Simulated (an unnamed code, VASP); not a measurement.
# BaTe in VASP and in the unnamed code

The input INCAR:

```
SYSTEM = BaTe
PREC = Accurate ; ENCUT = 520
EDIFF = 1E-8 ; ISMEAR = -1
SIGMA = 0.05 ; LREAL = .FALSE.
LASPH = .TRUE. ; NELM = 100
ALGO = Normal ; ISIF = 2
LWAVE = .FALSE. ; LCHARG = .FALSE.
GGA = PS ; LEFG = .TRUE.
NBANDS = 15
```

KPOINTS

```
regular mesh
0
G
  10 10 10
  0 0 0
```

POSCAR

```
BaTe
1.0
    0.0000000000      3.3871134044      3.3871134044
    3.3871134044      0.0000000000      3.3871134044
    3.3871134044      3.3871134044      0.0000000000
Ba Te
1 1
Direct
    0.0000000000      0.0000000000      0.0000000000
    0.5000000000      0.5000000000      0.5000000000
```

Input for the unnamed code:

```yaml
crystal:
  lattice:
    - [0.0, 3.3871134044, 3.3871134044]
    - [3.3871134044, 0.0, 3.3871134044]
    - [3.3871134044, 3.3871134044, 0.0]
  atoms:
    - { symbol: Ba, position: [0.0, 0.0, 0.0] }
    - { symbol: Te, position: [0.5, 0.5, 0.5] }
kpoints:
  mp_grid: { grid: [10, 10, 10] }
scf:
  occupations: { method: fermi_dirac, width: 0.05 }
hamiltonian:
  xc: pbesol
  pseudopotentials: { kind: all_electron, datasets: crystal }
output:
  forces: true
  stress: true
  eigenvalues: true
  efg: { contact_densities: true }
```

Change from the starting cell: volume scaled by 0.98, crystal datasets.

Alike in both runs: task electric field gradients; functional PBEsol; k mesh 10 × 10 × 10; occupations fermi-dirac, width 0.05 eV; no spin polarisation.

```csv
,VASP,unnamed code
version,VASP 6.6.1,unnamed code
potentials or method,"VASP PAW PBE potentials, release 64 (Ba_sv, Te), cutoff 520 eV","all-electron PAW with datasets made for the crystal, scalar-relativistic"
```

```tsv
	VASP	unnamed code	unnamed code less VASP
pressure (GPa)	3.3	2.8	-0.49
```

VASP's potentials were made for PBE, not for PBEsol. The unnamed code ran all-electron here, and VASP with PAW potentials.

Spin-orbit coupling is off throughout.

Cost of the runs:

|  | VASP | unnamed code |
| --- | --- | --- |
| wall time | not given | 9.6 s |
| run on | 1 core | 1 thread |
| processor | Intel Xeon Platinum 8559C (Emerald Rapids) | Intel Xeon Platinum 8488C (Sapphire Rapids) |
| launch command | `mpirun -np 1 vasp_std > vasp.out` | `dft run input.yaml --threads 1 --pin off --max-ram 3072MiB --backend cpu --events-out ev --progress --plain --runs-dir out` |

Each run was timed once on a shared host, so it is rough. A time includes anything else that the run computed. The unnamed code was a development build. These times show the scale of the cost.
